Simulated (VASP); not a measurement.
# Si62As (a cell with a defect) in VASP: single point with PBEsol

Aim: the single point of Si62As (a cell with a defect) with PBEsol.

All numbers are computed with VASP 6.6.1; they aren't measurements. Logs are shortened: lines on timing, memory, paths and dates and some standing lists are left out, and cuts for length are marked.

## 1. The cell of the first run

The cell holds a defect, 63 atoms: a = 10.866 Å, b = 10.866 Å, c = 10.866 Å, α = 90.00°, β = 90.00°, γ = 90.00°.

## 2. Single point, PBEsol

The input, INCAR:

```
SYSTEM = Si62As
PREC = Accurate
ENCUT = 400
EDIFF = 1E-6
ISMEAR = -1
SIGMA = 0.05
LREAL = Auto
LASPH = .True.
NELM = 120
ALGO = Normal
ISIF = 2
LWAVE = .False.
LCHARG = .False.
GGA = PS
NELECT = 252.0
NBANDS = 164
GGA_COMPAT = .False.
```

The input, KPOINTS:

```
regular mesh
0
Gamma
  1 1 1
  0 0 0
```

The input, POSCAR:

```
Si62As
1.0
   10.8655790000      0.0000000000      0.0000000000
    0.0000000000     10.8655790000      0.0000000000
    0.0000000000      0.0000000000     10.8655790000
Si As
62 1
Direct
    0.0004400000      0.0002200000      0.0000900000
    0.0002000000      0.9999800000      0.4996000000
    0.0002000000      0.4997200000      0.9998500000
    0.0009500000      0.4996900000      0.4995600000
    0.4999500000      0.9999800000      0.9998500000
    0.4999100000      0.0007300000      0.4995600000
    0.4999100000      0.4996900000      0.0006000000
    0.1250800000      0.1248600000      0.1247300000
    0.1259600000      0.1257400000      0.6239900000
    0.1259600000      0.6241200000      0.1256100000
    0.1252600000      0.6252300000      0.6251000000
    0.6243500000      0.1257400000      0.1256100000
    0.6254500000      0.1250400000      0.6251000000
    0.6254500000      0.6252300000      0.1249100000
    0.2497200000      0.2495000000      0.9987500000
    0.2503900000      0.2501700000      0.4981900000
    0.2523500000      0.7504100000      0.9985500000
    0.2518600000      0.7471200000      0.4993500000
    0.7506300000      0.2521300000      0.9985400000
    0.7473400000      0.2516300000      0.4993500000
    0.7508300000      0.7506100000      0.0013100000
    0.7477100000      0.7474900000      0.5104000000
    0.3742800000      0.3740700000      0.1241100000
    0.3772200000      0.3770000000      0.6193400000
    0.3761800000      0.8738600000      0.1255200000
    0.3796100000      0.8705700000      0.6229100000
    0.8740800000      0.3759500000      0.1255200000
    0.8707800000      0.3794000000      0.6229000000
    0.8754700000      0.8752500000      0.1261500000
    0.8755600000      0.8753400000      0.6271000000
    0.2497200000      0.9988800000      0.2493700000
    0.2523500000      0.9986800000      0.7502800000
    0.2503900000      0.4983200000      0.2500400000
    0.2518500000      0.4994800000      0.7469900000
    0.7506300000      0.9986800000      0.2520000000
    0.7508300000      0.0014400000      0.7504800000
    0.7473400000      0.4994800000      0.2515000000
    0.7477100000      0.5105300000      0.7473500000
    0.3742900000      0.1242500000      0.3739400000
    0.3761800000      0.1256400000      0.8737300000
    0.3772300000      0.6194700000      0.3768800000
    0.3796200000      0.6230400000      0.8704300000
    0.8740800000      0.1256400000      0.3758300000
    0.8754700000      0.1262900000      0.8751200000
    0.8707800000      0.6230400000      0.3792700000
    0.8755600000      0.6272200000      0.8752100000
    0.9991000000      0.2495000000      0.2493700000
    0.9988900000      0.2521300000      0.7502800000
    0.9988900000      0.7504100000      0.2520000000
    0.0016600000      0.7506100000      0.7504800000
    0.4985400000      0.2501800000      0.2500400000
    0.4997000000      0.2516300000      0.7469900000
    0.4997000000      0.7471200000      0.2515000000
    0.5107400000      0.7475000000      0.7473600000
    0.1244700000      0.3740700000      0.3739300000
    0.1258700000      0.3759500000      0.8737300000
    0.1258700000      0.8738600000      0.3758200000
    0.1265000000      0.8752500000      0.8751200000
    0.6196900000      0.3770000000      0.3768700000
    0.6232600000      0.3794000000      0.8704300000
    0.6232600000      0.8705600000      0.3792700000
    0.6274500000      0.8753400000      0.8752100000
    0.5176300000      0.5174100000      0.5172800000
```

Potentials or basis: VASP PAW PBE potentials, release 64 (Si, As).

Started as:

```sh
cat potpaw_PBE.64/Si/POTCAR potpaw_PBE.64/As/POTCAR > POTCAR
mpirun -np 1 vasp_gam > vasp.out
```

OUTCAR:

```text
SYSTEM = Si62As
   PREC = Accurate
   ENCUT = 400
   EDIFF = 1E-6
   ISMEAR = -1
   LREAL = Auto
   LASPH = .True.
   NELM = 120
   ISIF = 2
   GGA = PS
   NELECT = 252.0

 ion  position               nearest neighbor table
   1  0.000  0.000  0.000-   8 2.35  29 2.36  58 2.36  44 2.36
   2  0.000  1.000  0.500-  43 2.36  57 2.36   9 2.36  30 2.36
   3  0.000  0.500  1.000-  27 2.36  56 2.36  10 2.36  46 2.36
   4  0.001  0.500  0.500-  28 2.35  45 2.35  55 2.35  11 2.35
   5  0.500  1.000  1.000-  40 2.36  25 2.36  12 2.36  62 2.36
   6  0.500  0.001  0.500-  26 2.35  61 2.35  39 2.35  13 2.35
[... 13 lines left out ...]
  20  0.747  0.252  0.499-  13 2.35  28 2.35  59 2.36  43 2.36
  21  0.751  0.751  0.001-  29 2.35  62 2.35  46 2.35  14 2.35
  22  0.748  0.747  0.510-  30 2.34  61 2.38  45 2.38
[... 24 lines left out ...]
  47  0.999  0.249  0.249-  55 2.35   8 2.35  27 2.35  43 2.35
  48  0.999  0.252  0.750-  44 2.35  56 2.35   9 2.38  28 2.40
  49  0.999  0.750  0.252-  29 2.35  57 2.35  10 2.38  45 2.40
  50  0.002  0.751  0.750-  58 2.35  30 2.35  46 2.35  11 2.35
  51  0.499  0.250  0.250-  39 2.35  23 2.35  12 2.35  59 2.35
  52  0.500  0.252  0.747-  13 2.35  60 2.35  24 2.36  40 2.36
  53  0.500  0.747  0.252-  14 2.35  61 2.35  41 2.36  25 2.36
  54  0.511  0.748  0.747-  62 2.34  42 2.38  26 2.38
  55  0.124  0.374  0.374-  33 2.35  16 2.35  47 2.35   4 2.35
  56  0.126  0.376  0.874-  48 2.35  15 2.35   3 2.36  34 2.36
  57  0.126  0.874  0.376-  49 2.35  31 2.35   2 2.36  18 2.36
  58  0.127  0.875  0.875-  50 2.35  17 2.35  32 2.35   1 2.36
  59  0.620  0.377  0.377-  51 2.35  37 2.36  20 2.36  63 2.43
  60  0.623  0.379  0.870-   7 2.35  52 2.35  38 2.38  19 2.40
  61  0.623  0.871  0.379-   6 2.35  53 2.35  22 2.38  35 2.40
  62  0.627  0.875  0.875-  54 2.34  21 2.35  36 2.35   5 2.36
  63  0.518  0.517  0.517-  41 2.43  24 2.43  59 2.43

  LATTYP: Found a simple cubic cell.
 ALAT       =    10.8655790000

  Lattice vectors:

 A1 = (  10.8655790000,   0.0000000000,   0.0000000000)
 A2 = (   0.0000000000,  10.8655790000,   0.0000000000)
 A3 = (   0.0000000000,   0.0000000000,  10.8655790000)

Analysis of symmetry for initial positions (statically):
=====================================================================
 Subroutine PRICEL returns:
 Original cell was already a primitive cell.

 Routine SETGRP: Setting up the symmetry group for a
 simple cubic supercell.

 Subroutine GETGRP returns: Found  1 space group operations
 (whereof  1 operations were pure point group operations)
 out of a pool of 48 trial point group operations.

The static configuration has the point symmetry C_1 .

Analysis of symmetry for dynamics (positions and initial velocities):
=====================================================================
 Subroutine PRICEL returns:
 Original cell was already a primitive cell.

 Routine SETGRP: Setting up the symmetry group for a
 simple cubic supercell.

 Subroutine GETGRP returns: Found  1 space group operations
 (whereof  1 operations were pure point group operations)
 out of a pool of 48 trial point group operations.

The dynamic configuration has the point symmetry C_1 .

 Subroutine INISYM returns: Found  1 space group operations
 (whereof  1 operations are pure point group operations),
 and found     1 'primitive' translations

----------------------------------------------------------------------------------------

                                     Primitive cell

  volume of cell :    1282.7990

  direct lattice vectors                    reciprocal lattice vectors
    10.865579000  0.000000000  0.000000000     0.092033752  0.000000000  0.000000000
     0.000000000 10.865579000  0.000000000     0.000000000  0.092033752  0.000000000
     0.000000000  0.000000000 10.865579000     0.000000000  0.000000000  0.092033752

  length of vectors
    10.865579000 10.865579000 10.865579000     0.092033752  0.092033752  0.092033752

  position of ions in fractional coordinates (direct lattice)
     0.000440000  0.000220000  0.000090000
     0.000200000  0.999980000  0.499600000
     0.000200000  0.499720000  0.999850000
     0.000950000  0.499690000  0.499560000
     0.499950000  0.999980000  0.999850000
     0.499910000  0.000730000  0.499560000
[... 55 lines left out ...]
     0.627450000  0.875340000  0.875210000
     0.517630000  0.517410000  0.517280000

  ion indices of the primitive-cell ions
   primitive index   ion index
                 1           1
                 2           2
                 3           3
                 4           4
                 5           5
                 6           6
[... 55 lines left out ...]
                62          62
                63          63

----------------------------------------------------------------------------------------

 KPOINTS: regular mesh

Automatic generation of k-mesh.
 Grid dimensions read from file:
 generate k-points for:    1    1    1

 Generating k-lattice:

  Cartesian coordinates                     Fractional coordinates (reciprocal lattice)
     0.092033752  0.000000000  0.000000000     1.000000000  0.000000000  0.000000000
     0.000000000  0.092033752  0.000000000     0.000000000  1.000000000  0.000000000
     0.000000000  0.000000000  0.092033752     0.000000000  0.000000000  1.000000000

  Length of vectors
     0.092033752  0.092033752  0.092033752

  Shift w.r.t. Gamma in fractional coordinates (k-lattice)
     0.000000000  0.000000000  0.000000000

 Subroutine IBZKPT returns following result:
 ===========================================

 Found      1 irreducible k-points:

 Following reciprocal coordinates:
            Coordinates               Weight
  0.000000  0.000000  0.000000      1.000000
   k-points           NKPTS =      1   k-points in BZ     NKDIM =      1   number of bands    NBANDS=    164
   number of dos      NEDOS =    301   number of ions     NIONS =     63
   total plane-waves  NPLWV = 373248
   dimension x,y,z NGX =    72 NGY =   72 NGZ =   72
   dimension x,y,z NGXF=   144 NGYF=  144 NGZF=  144
   ions per type =              62   1
   NGX,Y,Z   is equivalent  to a cutoff of  11.02, 11.02, 11.02 a.u.
   NGXF,Y,Z  is equivalent  to a cutoff of  22.03, 22.03, 22.03 a.u.
 SYSTEM =  Si62As
   PREC   = accura    normal or accurate (medium, high low for compatibility)
   ISTART =      0    job   : 0-new  1-cont  2-samecut
   ICHARG =      2    charge: 1-file 2-atom 10-const
   ISPIN  =      1    spin polarized calculation?
   LNONCOLLINEAR =      F non collinear calculations
   LSORBIT =      F    spin-orbit coupling
   LASPH  =      T    aspherical Exc in radial PAW
   ENCUT  =  400.0 eV  29.40 Ry    5.42 a.u.  17.72 17.72 17.72*2*pi/ulx,y,z
   NELM   =    120;   NELMIN=  2; NELMDL= -5     # of ELM steps
   EDIFF  = 0.1E-05   stopping-criterion for ELM
   LREAL  =      T    real-space projection
   EDIFFG = 0.1E-04   stopping-criterion for IOM
   NSW    =      0    number of steps for IOM
   IBRION =     -1    ionic relax: 0-MD 1-quasi-New 2-CG
   NFREE  =      0    steps in history (QN), initial steepest desc. (CG)
   ISIF   =      2    stress and relaxation
   ISYM   =      2    0-nonsym 1-usesym 2-fastsym
   POTIM  = 0.5000    time-step for ionic-motion
   TEBEG  =    0.0;   TEEND  =   0.0 temperature during run
   PSTRESS=    0.0 pullay stress
   NELECT =     252.0000    total number of electrons
   NUPDOWN=      -1.0000    fix difference up-down
   EMIN   =  10.00;   EMAX   =-10.00  energy-range for DOS
   EFERMI =   0.00;   METHOD = LEGACY
   ISMEAR =    -1;   SIGMA  =   0.05  broadening in eV -4-tet -1-fermi 0-gaus
   EFERMI_NEDOS =   21; number of points for ismear=-14 and -15
   IALGO  =     38    algorithm
   IMIX   =      4    mixing-type and parameters
     AMIX     =   0.40;   BMIX     =  1.00
     AMIX_MAG =   1.60;   BMIX_MAG =  1.00
  volume/ion in A,a.u.               =      20.36       137.41
  Fermi-wavevector in a.u.,A,eV,Ry     =   0.951675  1.798406 12.322605  0.905686
  Thomas-Fermi vector in A             =   2.080167
   LORBIT       =      0    0 simple, 1 ext, 2 COOP (PROOUT), +10 PAW based schemes
   GGA     = PS    functional components
   LHFCALC =     F    Hartree Fock is set to
   AEXX    =    0.0000 exact exchange contribution
   IVDW    =     0    specifies the selected vdW correction
   LEPSILON=     F    determine dielectric tensor
   LRPA    =     F    only Hartree local field effects (RPA)
 non-spin polarized calculation
  energy-cutoff  :      400.00
  volume of cell :     1282.80
 maximum number of plane-waves:     11564
 NGX is ok and might be reduce to    70

 number of electron     251.9999982 magnetization

 Free energy of the ion-electron system (eV)
  ---------------------------------------------------
  ext. energy  EPLUGINS =         0.00000000
  ---------------------------------------------------
  free energy    TOTEN  =      -358.29318708 eV

  energy without entropy =     -358.26345731  energy(sigma->0) =     -358.27832219

 E-fermi :   5.9565     XC(G=0):  -9.4733

 val. band max:        5.7802442519   @ k =   0.0000   0.0000   0.0000
 cond. band min:       6.1779096582   @ k =   0.0000   0.0000   0.0000
 fundamental gap:      0.3976654063
 Fermi energy:         5.9564966775

 k-point     1 :       0.0000    0.0000    0.0000
  band No.  band energies     occupation
      1      -6.4382      2.00000
      2      -5.8984      2.00000
      3      -5.2113      2.00000
      4      -5.2113      2.00000
      5      -5.1978      2.00000
      6      -5.1977      2.00000
[... 130 lines left out ...]
    137       6.7241      0.00000
    138       6.8081      0.00000
 [bands above 138 left out]

------------------------ aborting loop because EDIFF is reached ----------------------------------------

  FORCE on cell =-STRESS in cart. coord.  units (eV):
  Direction    XX          YY          ZZ          XY          YZ          ZX
  --------------------------------------------------------------------------------------
  -------------------------------------------------------------------------------------
  Total       -8.7681467     -8.7703046     -8.7717028      3.8889326      3.8890545      3.8939944
  in kB      -10.9511510    -10.9538462    -10.9555925      4.8571596      4.8573119      4.8634817
  external PRESSURE =     -10.9535299 kB  Pullay stress =       0.0000000 kB

 VOLUME and BASIS-vectors are now :
 -----------------------------------------------------------------------------
  energy-cutoff  :      400.00
  volume of cell :     1282.80
      direct lattice vectors                 reciprocal lattice vectors
    10.865579000  0.000000000  0.000000000     0.092033752  0.000000000  0.000000000
     0.000000000 10.865579000  0.000000000     0.000000000  0.092033752  0.000000000
     0.000000000  0.000000000 10.865579000     0.000000000  0.000000000  0.092033752

 POSITION                                       TOTAL-FORCE (eV/Angst)
 -----------------------------------------------------------------------------------
      0.00478      0.00239      0.00098         0.040528      0.040182      0.039570
      0.00217     10.86536      5.42844         0.096218      0.095306      0.010281
      0.00217      5.42975     10.86395         0.095922      0.011095      0.096426
      0.01032      5.42942      5.42801        -0.033516      0.025906      0.025293
      5.43225     10.86536     10.86395         0.011984      0.096141      0.097192
      5.43181      0.00793      5.42801         0.025580     -0.033222      0.025131
[... 55 lines left out ...]
      6.81761      9.51108      9.50966        -0.009489     -0.081438     -0.081288
      5.62435      5.62196      5.62055        -0.089269     -0.091433     -0.088655
 -----------------------------------------------------------------------------------
    total drift:                               -0.010822     -0.003996     -0.001319

  FREE ENERGIE OF THE ION-ELECTRON SYSTEM (eV)
  ---------------------------------------------------
  free  energy   TOTEN  =      -358.2931870761 eV

  energy  without entropy=     -358.2634573075  energy(sigma->0) =     -358.27832219
```

It took 5.7 min on 1 thread of Intel Xeon (Emerald Rapids), shared host; peak memory 0.73 GiB.

Results:

| Quantity | Value |
| --- | --- |
| Free energy | -358.2932 eV |
| Largest force | 0.203 eV/Å |

Forces on the atoms (eV/Å):
```
Si   0.041  0.040  0.040
Si   0.096  0.095  0.010
Si   0.096  0.011  0.096
Si  -0.034  0.026  0.025
Si   0.012  0.096  0.097
Si   0.026 -0.033  0.025
Si   0.025  0.025 -0.033
Si  -0.054 -0.054 -0.054
Si  -0.122 -0.122  0.044
Si  -0.123  0.044 -0.122
Si  -0.028 -0.042 -0.042
Si   0.042 -0.121 -0.122
Si  -0.041 -0.028 -0.042
Si  -0.041 -0.042 -0.028
Si   0.044  0.042  0.060
Si   0.076  0.077 -0.056
Si   0.080 -0.013  0.029
Si   0.044  0.011  0.050
Si  -0.013  0.081  0.030
Si   0.010  0.045  0.050
Si   0.048  0.048  0.063
Si   0.059  0.059 -0.125
Si  -0.043 -0.044 -0.063
Si  -0.116 -0.117  0.118
Si  -0.041 -0.028 -0.056
Si   0.006 -0.014  0.085
Si  -0.029 -0.041 -0.056
Si  -0.013  0.005  0.086
Si  -0.020 -0.020 -0.034
Si  -0.081 -0.082 -0.010
Si   0.044  0.061  0.044
Si   0.079  0.029 -0.013
Si   0.077 -0.055  0.077
Si   0.046  0.051  0.010
Si  -0.013  0.029  0.080
Si   0.048  0.063  0.048
Si   0.010  0.050  0.046
Si   0.059 -0.125  0.059
Si  -0.044 -0.064 -0.045
Si  -0.042 -0.054 -0.028
Si  -0.117  0.117 -0.118
Si   0.005  0.086 -0.013
Si  -0.028 -0.054 -0.042
Si  -0.020 -0.035 -0.020
Si  -0.013  0.086  0.005
Si  -0.082 -0.009 -0.082
Si   0.061  0.042  0.044
Si   0.031  0.080 -0.014
Si   0.031 -0.014  0.080
Si   0.063  0.048  0.048
Si  -0.056  0.075  0.076
Si   0.050  0.046  0.010
Si   0.051  0.010  0.046
Si  -0.124  0.059  0.059
Si  -0.064 -0.044 -0.043
Si  -0.056 -0.041 -0.029
Si  -0.056 -0.029 -0.040
Si  -0.033 -0.020 -0.019
Si   0.116 -0.115 -0.116
Si   0.086  0.006 -0.014
Si   0.086 -0.013  0.005
Si  -0.009 -0.081 -0.081
As  -0.089 -0.091 -0.089
```

Caveat: the k points lie up to 0.58 Å⁻¹ apart; the cell carries a net charge on a neutralising background, which shifts energy and pressure; the cell is charged against a uniform background, so pressure and absolute levels hang on convention; the PAW data sets were made with another functional, which shifts forces and pressure a little.
